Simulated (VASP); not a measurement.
Here is a VASP 6.6.1 calculation.

INCAR

```
PREC = Accurate
ENCUT = 520
EDIFF = 1E-7
ISMEAR = 0
SIGMA = 0.02
LREAL = False
LASPH = True
NELM = 60
ALGO = Normal
ISIF = 2
LWAVE = False
LCHARG = True
GGA = PE
LELF = True
LVHAR = True
NBANDS = 16
ISYM = 0
```

Contents of KPOINTS:

```
Automatic mesh
0
Gamma
  9 9 8
```

Contents of POSCAR:

```
GaP
1.0
    3.8677060748      0.0000000000      0.0000000000
   -1.9338530374      3.3495317152      0.0000000000
    1.9338530374      1.1165105717      3.2029938037
P Ga
1 1
Direct
    0.0000000000      0.5000000000      0.5000000000
    0.5000000000      0.2500000000      0.2500000000
```

Potentials or basis: VASP PAW PBE potentials, release 64 (P, Ga_d).

The run is started by

```bash
$ cat potpaw_PBE.64/P/POTCAR potpaw_PBE.64/Ga_d/POTCAR > POTCAR
$ mpirun -np 1 vasp_std > vasp.out
```

Task: What does it give for the pressure?

Result: 0.5 GPa.

Task: Estimate the band gap on the k mesh.

Result: 1.57 eV (least direct gap 1.60 eV).

Task: Predict the largest force.

Result: 0.104 eV/Å.

Stress tensor (GPa, compression positive):
```
 1.23  0.00  0.01
 0.00  1.23  0.01
 0.01  0.01 -1.10
```

Caveat: an odd mesh through Γ misses points on the zone boundary, where band edges can lie.

The PBE single point behind this (2 atoms in its input) took 2.5 min of wall time on one MPI rank of AMD EPYC 7R13 (Zen 3). The host was shared with other jobs, which can slow a run.
